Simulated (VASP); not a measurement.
# CaAl15N15 (a cell with a defect) in VASP: a series of runs

The runs below take CaAl15N15 (a cell with a defect) through single point, with PBE.

Everything below comes from runs of VASP 6.6.1. Logs are shortened: lines on timing, memory, paths and dates and some standing lists are left out, and cuts for length are marked.

### Step 1. The cell of the first run

The cell holds a defect, 31 atoms: a = 6.260 Å, b = 6.260 Å, c = 10.035 Å, α = 90.00°, β = 90.00°, γ = 120.00°.

### Step 2. Single point, PBE

INCAR reads:

```
SYSTEM = CaAl15N15
PREC = Accurate
ENCUT = 520
EDIFF = 1E-6
ISMEAR = 0
SIGMA = 0.01
LREAL = Auto
LASPH = .True.
NELM = 80
ALGO = Normal
ISIF = 2
LWAVE = .False.
LCHARG = .True.
GGA = PE
LELF = .True.
LVHAR = .True.
NBANDS = 86
```

KPOINTS reads:

```
Automatic mesh
0
Gamma
  1 1 1
  0.25 0.25 0.25
```

POSCAR reads:

```
CaAl15N15
1.0
    6.2595139102      0.0000000601      0.0000000000
   -3.1297570100      5.4208980298      0.0000000000
    0.0000000000      0.0000000000     10.0348065900
Al Ca N
15 1 15
Direct
    0.3405208970      0.1595444164      0.2463173978
    0.3316114823      0.1689617105      0.7568856824
    0.1658608479      0.3337827937      0.9979852424
    0.3370934708      0.6678189702      0.2471711973
    0.1695407078      0.8252531507      0.4956053310
    0.3307255180      0.6697658906      0.7537681837
    0.1631247478      0.8327314370      1.0009987732
    0.8325764372      0.1631981958      0.2471283362
    0.6751243650      0.3308230631      0.4957346230
    0.8300525028      0.1692851304      0.7538707572
    0.6669927315      0.3366352017      1.0010509384
    0.8330105523      0.6670027247      0.2515671278
    0.6616360545      0.8378754863      0.4988147042
    0.8302267023      0.6706098015      0.7466661362
    0.6658513699      0.8336553599      0.9997063679
    0.1885461998      0.3104307968      0.4968460337
    0.1725629529      0.3288357867      0.1921715939
    0.3332865008      0.1664108037      0.9446934973
    0.1649787288      0.3347113747      0.7137725804
    0.3451074711      0.6924924810      0.4305210494
    0.1642238178      0.8271386900      0.1896390117
    0.3312872682      0.6722277220      0.9438726681
    0.1676484478      0.8398039852      0.6867431279
    0.8066648844      0.1542822641      0.4304435341
    0.6728233920      0.3355603622      0.1896888225
    0.8270580177      0.1679232112      0.9438999053
    0.6613396610      0.3336275531      0.6867082308
    0.8317070725      0.6684870856      0.4423937842
    0.6704298627      0.8298550722      0.1870745201
    0.8311444244      0.6685944500      0.9371403809
    0.6639095812      0.8360083589      0.6907381514
```

Potentials or basis: VASP PAW PBE potentials, release 64 (Al, Ca_sv, N).

Started as:

```console
cat potpaw_PBE.64/Al/POTCAR potpaw_PBE.64/Ca_sv/POTCAR potpaw_PBE.64/N/POTCAR > POTCAR
mpirun -np 1 vasp_std > vasp.out
```

OUTCAR:

```text
SYSTEM = CaAl15N15
   PREC = Accurate
   ENCUT = 520
   EDIFF = 1E-6
   ISMEAR = 0
   LREAL = Auto
   LASPH = .True.
   NELM = 80
   ISIF = 2
   GGA = PE

 ion  position               nearest neighbor table
   1  0.341  0.160  0.246-  25 1.89  21 1.89  17 1.91  16 3.00  11 3.03   7 3.03   4 3.07   8 3.07
                             5 3.09   9 3.09   3 3.13  12 3.13  12 3.13   8 3.19   4 3.19
   2  0.332  0.169  0.757-  19 1.85  18 1.88  23 1.92  27 1.92   3 3.01  16 3.03  11 3.05   7 3.05
                            10 3.12   6 3.12  14 3.13  14 3.13   6 3.14  10 3.14   9 3.22   5 3.22
   3  0.166  0.334  0.998-  18 1.89  22 1.91  26 1.92  17 1.95   2 3.01  10 3.05   6 3.05   8 3.08
                             4 3.09   7 3.13  11 3.13   1 3.13  15 3.13  15 3.13  11 3.13   7 3.13
   4  0.337  0.668  0.247-  20 1.84  21 1.89  29 1.91  17 1.92   5 3.05  15 3.06   1 3.07  13 3.08
                             7 3.08   3 3.09   8 3.10  12 3.11  12 3.15   8 3.16  16 3.17   1 3.19
   5  0.170  0.825  0.496-  20 1.80  28 1.91  23 1.92  16 2.98  13 3.04   4 3.05  12 3.05   1 3.09
                             9 3.09   6 3.11  14 3.12   9 3.16   2 3.22  13 3.22
   6  0.331  0.670  0.754-  19 1.86  22 1.91  31 1.91  23 1.93   3 3.05   7 3.06  15 3.06   5 3.11
                             2 3.12  13 3.12  14 3.12  10 3.13  10 3.13  14 3.14   2 3.14  16 3.24
   7  0.163  0.833  0.001-  22 1.87  21 1.89  18 1.90  30 1.91   1 3.03   2 3.05   6 3.06   4 3.08
                            12 3.09  11 3.11  15 3.12  14 3.13   3 3.13   3 3.13  15 3.14  11 3.15
   8  0.833  0.163  0.247-  24 1.85  25 1.89  29 1.91  17 1.92   9 3.05  15 3.06   1 3.07  11 3.08
                            13 3.08   3 3.08   4 3.10  12 3.11  12 3.15   4 3.16  16 3.17   1 3.19
   9  0.675  0.331  0.496-  24 1.80  28 1.91  27 1.92  16 2.98  13 3.04  12 3.05   8 3.05   1 3.09
                             5 3.09  10 3.11  14 3.12   5 3.16   2 3.22  13 3.22
  10  0.830  0.169  0.754-  19 1.86  26 1.91  31 1.91  27 1.93   3 3.05  11 3.06  15 3.07   9 3.11
                             2 3.12  14 3.12   6 3.13  13 3.13   6 3.13  14 3.14   2 3.14  16 3.24
  11  0.667  0.337  0.001-  26 1.87  25 1.89  18 1.90  30 1.91   1 3.03   2 3.05  10 3.06   8 3.08
                            12 3.09   7 3.11  15 3.11   3 3.13  14 3.13   3 3.13  15 3.14   7 3.15
  12  0.833  0.667  0.252-  29 1.88  21 1.90  25 1.90  28 1.91   9 3.05   5 3.05   7 3.09  11 3.09
                            13 3.10   4 3.11   8 3.11  15 3.11   1 3.13   1 3.13   8 3.15   4 3.15
  13  0.662  0.838  0.499-  24 1.85  20 1.85  28 1.93  31 1.93   5 3.04   9 3.04   4 3.08   8 3.08
                            14 3.08  12 3.10   6 3.12  10 3.13  16 3.14  16 3.15   9 3.22   5 3.22
  14  0.830  0.671  0.747-  31 1.88  30 1.91  27 1.92  23 1.93  13 3.08  15 3.10   5 3.12   9 3.12
                            10 3.12   6 3.12   7 3.13  11 3.13   2 3.13   2 3.13   6 3.14  10 3.14
  15  0.666  0.834  1.000-  29 1.88  26 1.90  30 1.90  22 1.90   4 3.06   8 3.06   6 3.06  10 3.07
                            14 3.10  12 3.11  11 3.11   7 3.12   3 3.13   3 3.13   7 3.14  11 3.14
  16  0.189  0.310  0.497-  24 2.19  20 2.19  19 2.19   5 2.98   9 2.98   1 3.00   2 3.03  13 3.14
                            13 3.15   8 3.17   4 3.17  10 3.24   6 3.24
  17  0.173  0.329  0.192-   1 1.91   4 1.92   8 1.92   3 1.95
  18  0.333  0.166  0.945-   2 1.88   3 1.89   7 1.90  11 1.90
  19  0.165  0.335  0.714-   2 1.85  10 1.86   6 1.86  16 2.19
  20  0.345  0.692  0.431-   5 1.80   4 1.84  13 1.85  16 2.19
  21  0.164  0.827  0.190-   1 1.89   4 1.89   7 1.89  12 1.90
[... 211 lines left out ...]
   GGA     = PE    functional components
   LHFCALC =     F    Hartree Fock is set to
   AEXX    =    0.0000 exact exchange contribution
   IVDW    =     0    specifies the selected vdW correction
   LEPSILON=     F    determine dielectric tensor
   LRPA    =     F    only Hartree local field effects (RPA)
 non-spin polarized calculation
 Gauss-broadening in eV      SIGMA  =   0.01
  energy-cutoff  :      520.00
  volume of cell :      340.50
 maximum number of plane-waves:      9148
 NGX is ok and might be reduce to    48

 number of electron     130.0000008 magnetization

 Free energy of the ion-electron system (eV)
  ---------------------------------------------------
  ext. energy  EPLUGINS =         0.00000000
  ---------------------------------------------------
  free energy    TOTEN  =      -224.46382146 eV

  energy without entropy =     -224.46382146  energy(sigma->0) =     -224.46382146

 E-fermi :   6.9775     XC(G=0): -10.7960

 val. band max:        6.8962169504   @ k =  -0.2500  -0.2500   0.2500
 cond. band min:       8.8539285557   @ k =  -0.2500  -0.2500   0.2500
 fundamental gap:      1.9577116054
 Fermi energy:         6.9775262111

 k-point     1 :       0.2500    0.2500    0.2500
  band No.  band energies     occupation
      1     -31.4388      2.00000
      2     -12.8491      2.00000
      3     -12.8018      2.00000
      4     -12.6963      2.00000
      5      -8.7202      2.00000
      6      -8.3071      2.00000
[... 469 lines left out ...]
     76      12.4050      0.00000
     77      12.4680      0.00000
 [bands above 77 left out]

------------------------ aborting loop because EDIFF is reached ----------------------------------------

  FORCE on cell =-STRESS in cart. coord.  units (eV):
  Direction    XX          YY          ZZ          XY          YZ          ZX
  --------------------------------------------------------------------------------------
  -------------------------------------------------------------------------------------
  Total        8.3670807      5.5820738     12.7069148     -2.5527767      1.2496762     -2.0796374
  in kB       39.3698431     26.2654773     59.7901779    -12.0116466      5.8801339     -9.7853722
  external PRESSURE =      41.8084994 kB  Pullay stress =       0.0000000 kB

 VOLUME and BASIS-vectors are now :
 -----------------------------------------------------------------------------
  energy-cutoff  :      520.00
  volume of cell :      340.50
      direct lattice vectors                 reciprocal lattice vectors
     6.259513910  0.000000060  0.000000000     0.159756813  0.092235641  0.000000000
    -3.129757010  5.420898030  0.000000000    -0.000000002  0.184471279  0.000000000
     0.000000000  0.000000000 10.034806590     0.000000000  0.000000000  0.099653141

 POSITION                                       TOTAL-FORCE (eV/Angst)
 -----------------------------------------------------------------------------------
      1.63216      0.86487      2.47175         0.121308     -0.071649     -0.067492
      1.54692      0.91592      7.59520         0.129090     -0.062719      0.006866
     -0.00645      1.80940     10.01459        -0.116947      0.065121     -0.068498
      0.01993      3.62018      2.48032         0.121429     -0.016938      0.003405
     -1.52160      4.47361      4.97330         0.128573      0.059035      0.164407
     -0.02602      3.63073      7.56392         0.072218     -0.075874      0.000518
[... 23 lines left out ...]
      3.11002      3.62438      9.40402         0.161276     -0.090971     -0.006960
      1.53925      4.53192      6.93142        -0.159179      0.104399     -0.136570
 -----------------------------------------------------------------------------------
    total drift:                               -0.004049      0.001281     -0.010146

  FREE ENERGIE OF THE ION-ELECTRON SYSTEM (eV)
  ---------------------------------------------------
  free  energy   TOTEN  =      -224.4638214587 eV

  energy  without entropy=     -224.4638214587  energy(sigma->0) =     -224.46382146
```

Run time: 3.1 min. Hardware: 1 thread of Intel Xeon 6975P-C (Granite Rapids), shared host; peak memory 0.48 GiB.

What came out:

```
Free energy            : -224.4638 eV
Pressure               : 4.2 GPa
Largest force          : 0.395 eV/Å
Band gap on the k mesh : 1.96 eV
```

Forces in eV/Å, atoms in the order of the input:
```
Al   0.121 -0.072 -0.067
Al   0.129 -0.063  0.007
Al  -0.117  0.065 -0.068
Al   0.121 -0.017  0.003
Al   0.129  0.059  0.164
Al   0.072 -0.076  0.001
Al  -0.116  0.075 -0.006
Al   0.094 -0.090 -0.003
Al   0.006 -0.139  0.153
Al   0.105 -0.031 -0.010
Al  -0.119  0.058 -0.010
Al   0.096 -0.061 -0.101
Al  -0.181  0.103  0.057
Al   0.159 -0.091  0.043
Al  -0.119  0.062  0.004
Ca  -0.224  0.143 -0.292
N   -0.186  0.030  0.170
N    0.191 -0.102  0.072
N   -0.180  0.120  0.029
N    0.203 -0.171  0.099
N   -0.131  0.127 -0.033
N    0.221 -0.101 -0.017
N   -0.138  0.012  0.090
N    0.258 -0.075  0.095
N   -0.170  0.078 -0.040
N    0.209 -0.100 -0.009
N   -0.107  0.054  0.112
N   -0.180  0.104 -0.286
N   -0.149  0.086 -0.012
N    0.161 -0.091 -0.007
N   -0.159  0.104 -0.137
```

Levels at points of the mesh, in eV from the valence-band top:
```csv
k point,band 63,band 64,band 65,band 66,band 67,band 68
"(0.25, 0.25, 0.25)",-1.21,-0.99,0.00,1.96,2.86,4.17
```

Caveat: the k points lie up to 0.58 Å⁻¹ apart.

### Step 3. Single point, PBE

INCAR reads:

```
SYSTEM = CaAl15N15
PREC     = Accurate       ! precision mode
ENCUT    = 520            ! plane-wave cutoff, eV
EDIFF    = 1E-6           ! SCF threshold, eV
ISMEAR   = 0              ! smearing method
SIGMA    = 0.01           ! smearing width, eV
LREAL    = Auto         
LASPH    = .TRUE.         ! aspherical terms in the spheres
NELM     = 100            ! most SCF steps
ALGO     = Normal         ! electronic algorithm
ISIF     = 2              ! what is computed and relaxed
LWAVE    = .FALSE.        ! write WAVECAR
LCHARG   = .FALSE.        ! write CHGCAR
GGA      = PE             ! functional
NBANDS   = 86             ! bands
NELECT   = 128.0
```

KPOINTS is that of step 2.

POSCAR reads:

```
CaAl15N15
1.0
    6.2595139102      0.0000000601      0.0000000000
   -3.1297570100      5.4208980298      0.0000000000
    0.0000000000      0.0000000000     10.0348065900
Al Ca N
15 1 15
Direct
    0.3313106834      0.1690501883      0.1789361277
    0.3295358089      0.1708765173      0.7628577216
    0.1563808398      0.3437710539      0.9971766163
    0.3350033733      0.6773965522      0.2477247519
    0.1437183931      0.7650168650      0.5165289466
    0.3345536918      0.6646566408      0.7546702418
    0.1542398658      0.8212585859      0.9976789330
    0.8225496870      0.1650619422      0.2475976296
    0.7345530902      0.3563073708      0.5164392576
    0.8355748333      0.1657723181      0.7546881513
    0.6789904426      0.3461175417      0.9977060602
    0.8295376776      0.6707144225      0.2502184410
    0.6612022058      0.8378921759      0.5051751083
    0.8270443063      0.6735238304      0.7529574277
    0.6633274035      0.8367394538      1.0023988718
    0.2089580364      0.2885119761      0.4786871960
    0.1631274400      0.3373686745      0.1941670614
    0.3297362133      0.1703923193      0.9578521330
    0.1677541010      0.3325258014      0.7020577833
    0.3450428860      0.6901698659      0.4339005170
    0.1590542089      0.8301271431      0.1893818009
    0.3313090325      0.6738080747      0.9422481129
    0.1685848596      0.8395872725      0.6939890447
    0.8080674598      0.1539307814      0.4337585060
    0.6701802660      0.3412395962      0.1892677348
    0.8261348625      0.1687714775      0.9423075844
    0.6609769178      0.3320959041      0.6940278857
    0.8317393338      0.6684795609      0.4442809854
    0.6660992967      0.8339227511      0.1897888078
    0.8276097324      0.6726999644      0.9389569204
    0.6647697207      0.8355467080      0.6921913299
```

Potentials or basis: VASP PAW PBE potentials, release 64 (Al, Ca_sv, N).

Started as:

```console
cat potpaw_PBE.64/Al/POTCAR potpaw_PBE.64/Ca_sv/POTCAR potpaw_PBE.64/N/POTCAR > POTCAR
mpirun -np 1 vasp_std > vasp.out
```

Wall time 3.3 min (1 thread of Intel Xeon 6975P-C (Granite Rapids), shared host); peak memory 0.47 GiB.

It converged, with:

```
Free energy   : -239.4045 eV
Largest force : 0.303 eV/Å
```

Forces on the atoms (eV/Å):
```
Al   0.177 -0.108  0.006
Al   0.163 -0.087 -0.025
Al  -0.152  0.077 -0.031
Al   0.108 -0.071 -0.048
Al  -0.027  0.229  0.105
Al   0.076 -0.040 -0.012
Al  -0.091  0.091  0.008
Al   0.123 -0.056 -0.057
Al  -0.217 -0.098  0.104
Al   0.069 -0.043 -0.011
Al  -0.123  0.029 -0.006
Al   0.096 -0.057  0.015
Al  -0.045  0.019  0.016
Al   0.149 -0.091  0.023
Al  -0.138  0.081  0.004
Ca   0.009  0.023 -0.209
N   -0.261  0.117  0.102
N    0.173 -0.093  0.055
N   -0.213  0.117  0.005
N    0.181 -0.214  0.007
N   -0.117  0.132 -0.041
N    0.208 -0.120  0.012
N   -0.145  0.029  0.103
N    0.266 -0.029  0.014
N   -0.173  0.045 -0.032
N    0.225 -0.114  0.006
N   -0.097  0.097  0.106
N   -0.048  0.030 -0.104
N   -0.162  0.096 -0.004
N    0.174 -0.099 -0.035
N   -0.187  0.109 -0.076
```

Levels at points of the mesh, in eV from the Fermi level:
| k point | band 61 | band 62 | band 63 | band 64 | band 65 | band 66 | band 67 | band 68 |
| --- | --- | --- | --- | --- | --- | --- | --- | --- |
| (0.25, 0.25, 0.25) | -0.77 | -0.56 | -0.50 | -0.13 | 2.48 | 3.36 | 4.13 | 4.60 |

Caveat: the k points lie up to 0.58 Å⁻¹ apart; the cell carries a net charge on a neutralising background, which shifts energy and pressure; the cell is charged against a uniform background, so pressure and absolute levels hang on convention.
